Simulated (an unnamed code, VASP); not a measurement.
**KCl: VASP beside the unnamed code**

```
K Cl
1.0
     5.34380    0.00000    0.00000
    -2.67190    4.62787    0.00000
     0.00000    0.00000    6.23917
K Cl
2 2
Direct
  0.33333 0.66667 0.93750
  0.66667 0.33333 0.43750
  0.33333 0.66667 0.43750
  0.66667 0.33333 0.93750
```

Alike in both runs: task single point; functional PBE-based screened hybrid with a share of 0.35 of exact exchange and HFSCREEN = 0.3; k mesh 6 × 6 × 2; no spin polarisation.

|  | VASP | unnamed code |
| --- | --- | --- |
| version | VASP 6.6.1 | unnamed code |
| potentials or method | VASP PAW PBE potentials, release 64 (K_sv, Cl) | plane waves |
| plane-wave cutoff (eV) | 520 | 420 |
| occupations | gaussian, width 0.01 eV | fixed |
| valence electrons in the cell | 32 | 32 |

|  | VASP | unnamed code | unnamed code less VASP |
| --- | --- | --- | --- |
| gap on the k mesh at the Fermi level (eV) | 6.19 | 6.19 | +0.003 |
| pressure (GPa) | 0.2 | 0.2 | -0.02 |
| traceless stress, the component that is largest in VASP (GPa) | 0.11 | 0.11 | -0.005 |

VASP's potentials were made for PBE, not for PBE-based screened hybrid. The unnamed code's warnings: stress exchange threshold loose, stress scf threshold loose.

The k mesh is coarse, so the values compare programs but aren't converged.

Run times:

- unnamed code: 30 s of wall time on 4 threads (processor not recorded), started by `dft run input.yaml --threads 4 --pin off --max-ram 3686MiB --backend cpu --events-out ev --progress --plain --runs-dir out`.

Each run was timed once on a host shared with other jobs, which can slow it. A run may also have computed things that aren't shown. The unnamed code was a development build. These times show the scale of the cost.
